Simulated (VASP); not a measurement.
# ThTe (P4_2/mmc) in VASP: notebook, part 2 of 3

VASP 6.6.1. Earlier steps stand in the parts before.

## Step 3: Relaxation of shape and atoms at fixed volume, LDA

This run uses another cell than the first one, of 35.51 Å³/atom.

INCAR reads:

```
SYSTEM = ThTe
PREC = Accurate
ENCUT = 500
EDIFF = 1E-7
ISMEAR = 0
SIGMA = 0.05
LREAL = .False.
LASPH = .True.
NELM = 200
ALGO = Normal
ISIF = 4
LWAVE = .False.
LCHARG = .False.
IBRION = 2
NSW = 60
EDIFFG = -0.01
GGA_COMPAT = .False.
NELMIN = 4
LMAXMIX = 6
```

KPOINTS reads:

```
regular mesh
0
Gamma
  8 8 4
  0 0 0
```

POSCAR reads:

```
ThTe
1.0
    3.8239513738      0.0000000000      0.0000000000
    0.0000000000      3.8239513738      0.0000000000
    0.0000000000      0.0000000000      9.7143297162
Th Te
2 2
Direct
    0.0000000000      0.5000000000      0.0000000000
    0.5000000000      0.0000000000      0.5000000000
    0.0000000000      0.0000000000      0.2500000000
    0.0000000000      0.0000000000      0.7500000000
```

Potentials or basis: VASP PAW LDA potentials, release 64 (Th, Te).

Started as:

```sh
cat potpaw_LDA.64/Th/POTCAR potpaw_LDA.64/Te/POTCAR > POTCAR
mpirun -np 1 vasp_std > vasp.out
```

OUTCAR:

```text
SYSTEM = ThTe
   PREC = Accurate
   ENCUT = 500
   EDIFF = 1E-7
   ISMEAR = 0
   LREAL = .False.
   LASPH = .True.
   NELM = 200
   ISIF = 4
   IBRION = 2
   NSW = 60
   EDIFFG = -0.01
   NELMIN = 4

 ion  position               nearest neighbor table
   1  0.000  0.500  0.000-   3 3.09   4 3.09   3 3.09   4 3.09
   2  0.500  0.000  0.500-   3 3.09   4 3.09   3 3.09   4 3.09
   3  0.000  0.000  0.250-   1 3.09   2 3.09   1 3.09   2 3.09
   4  0.000  0.000  0.750-   1 3.09   2 3.09   1 3.09   2 3.09

  LATTYP: Found a simple tetragonal cell.
 ALAT       =     3.8239513738
 C/A-ratio  =     2.5403904931

  Lattice vectors:

 A1 = (   3.8239513738,   0.0000000000,   0.0000000000)
 A2 = (   0.0000000000,   3.8239513738,   0.0000000000)
 A3 = (   0.0000000000,   0.0000000000,   9.7143297162)

Analysis of symmetry for initial positions (statically):
=====================================================================
 Subroutine PRICEL returns:
 Original cell was already a primitive cell.

 Routine SETGRP: Setting up the symmetry group for a
 simple tetragonal supercell.

 Subroutine GETGRP returns: Found 16 space group operations
 (whereof  8 operations were pure point group operations)
 out of a pool of 16 trial point group operations.

The static configuration has the point symmetry D_2h.
 The point group associated with its full space group is D_4h.

Analysis of symmetry for dynamics (positions and initial velocities):
=====================================================================
[... 182 lines left out ...]
     3.823951374  0.000000000  0.000000000     0.261509602  0.000000000  0.000000000
     0.000000000  3.823951374  0.000000000     0.000000000  0.261509602  0.000000000
     0.000000000  0.000000000  9.714329716     0.000000000  0.000000000  0.102940710

 POSITION                                       TOTAL-FORCE (eV/Angst)
 -----------------------------------------------------------------------------------
      0.00000      1.91198      0.00000        -0.000000      0.000000      0.000000
      1.91198      0.00000      4.85716        -0.000000      0.000000      0.000000
      0.00000      0.00000      2.42858        -0.000000      0.000000      0.000000
      0.00000      0.00000      7.28575         0.000000     -0.000000     -0.000000
 -----------------------------------------------------------------------------------
    total drift:                                0.000000     -0.000000      0.000000

  FREE ENERGIE OF THE ION-ELECTRON SYSTEM (eV)
  ---------------------------------------------------
  free  energy   TOTEN  =       -25.5031286416 eV

  energy  without entropy=      -25.4986256804  energy(sigma->0) =      -25.50087716

--------------------------------------- Ionic step        2  -------------------------------------------

 number of electron      36.0000007 magnetization

 Free energy of the ion-electron system (eV)
  ---------------------------------------------------
  ext. energy  EPLUGINS =         0.00000000
  ---------------------------------------------------
  free energy    TOTEN  =       -25.50319858 eV

  energy without entropy =      -25.49871013  energy(sigma->0) =      -25.50095436

 E-fermi :   6.2003     XC(G=0):  -9.7841

 val. band max:        6.1775421021   @ k =   0.5000   0.2500   0.0000
 cond. band min:       6.2057857377   @ k =   0.0000   0.0000   0.0000
 fundamental gap:      0.0282436356
 Fermi energy:         6.2003126883

 k-point     1 :       0.0000    0.0000    0.0000
  band No.  band energies     occupation
      1     -33.8213      2.00000
      2     -33.8201      2.00000
      3     -12.2298      2.00000
      4     -11.9807      2.00000
      5     -11.4207      2.00000
      6     -11.4207      2.00000
[... 589 lines left out ...]
     21       6.9005      0.00000
     22       7.3085      0.00000

 [... further k-points ...]
[... 5 lines left out ...]
  --------------------------------------------------------------------------------------
  -------------------------------------------------------------------------------------
  Total       -0.2810110     -0.2810110     -0.2725513      0.0000000      0.0000000      0.0000000
  in kB       -3.1695407     -3.1695407     -3.0741233      0.0000000      0.0000000      0.0000000
  external PRESSURE =      -3.1377349 kB  Pullay stress =       0.0000000 kB

 VOLUME and BASIS-vectors are now :
 -----------------------------------------------------------------------------
  energy-cutoff  :      500.00
  volume of cell :      142.05
      direct lattice vectors                 reciprocal lattice vectors
     3.821987069  0.000000000  0.000000000     0.261644004 -0.000000000  0.000000000
     0.000000000  3.821987069  0.000000000    -0.000000000  0.261644004  0.000000000
     0.000000000  0.000000000  9.724317615     0.000000000  0.000000000  0.102834979

 POSITION                                       TOTAL-FORCE (eV/Angst)
 -----------------------------------------------------------------------------------
      3.82199      1.91099      0.00000        -0.000000      0.000000      0.000000
      1.91099      0.00000      4.86216        -0.000000      0.000000      0.000000
      3.82199      0.00000      2.43108        -0.000000     -0.000000      0.000000
      0.00000      3.82199      7.29324         0.000000      0.000000     -0.000000
 -----------------------------------------------------------------------------------
    total drift:                               -0.000000     -0.000000      0.000000

  FREE ENERGIE OF THE ION-ELECTRON SYSTEM (eV)
  ---------------------------------------------------
  free  energy   TOTEN  =       -25.5031985831 eV

  energy  without entropy=      -25.4987101320  energy(sigma->0) =      -25.50095436

 reached required accuracy - stopping structural energy minimisation
```

OSZICAR:

```text
N       E                     dE             d eps       ncg     rms          rms(c)
DAV:   1     0.341225409426E+03    0.34123E+03   -0.14217E+04  1980   0.138E+03
[... 16 lines left out ...]
       N       E                     dE             d eps       ncg     rms          rms(c)
DAV:   1    -0.255034373456E+02   -0.30871E-03   -0.15817E-02  2258   0.901E-01    0.175E-01
DAV:   2    -0.255032636237E+02    0.17372E-03   -0.90404E-04  2522   0.225E-01    0.393E-02
DAV:   3    -0.255032075308E+02    0.56093E-04   -0.13164E-04  2792   0.624E-02    0.248E-02
DAV:   4    -0.255031994976E+02    0.80332E-05   -0.19279E-05  2778   0.258E-02    0.176E-02
DAV:   5    -0.255031985747E+02    0.92291E-06   -0.25662E-06  2818   0.943E-03    0.327E-03
DAV:   6    -0.255031985831E+02   -0.84374E-08   -0.15781E-07  1776   0.262E-03
   2 F= -.25503199E+02 E0= -.25500954E+02  d E =-.699415E-04
```

Wall time 5.9 min (1 thread of Intel Xeon 8259CL, shared host); peak memory 0.3 GiB.

What came out:

| Quantity | Value |
| --- | --- |
| Free energy | -25.5032 eV |
| Energy gained by relaxing | 0.0 meV/atom |
| Ionic steps | 2 |
| Pressure after relaxing | -0.3 GPa |
| Band gap on the k mesh | zero (bands 18 and 19 overlap by 1.24 eV) |

Final structure:
```
Th Te
1.0
     3.82199    0.00000    0.00000
     0.00000    3.82199    0.00000
     0.00000    0.00000    9.72432
Th Te
2 2
Direct
  0.00000 0.50000 0.00000
  0.50000 0.00000 0.50000
  0.00000 0.00000 0.25000
  0.00000 0.00000 0.75000
```

Caveat: spin-orbit coupling is left out, which moves the levels of the heavy elements.

[end of part 2 of 3]

The gap in the log of VASP goes by the Fermi energy; the results here count the filled bands.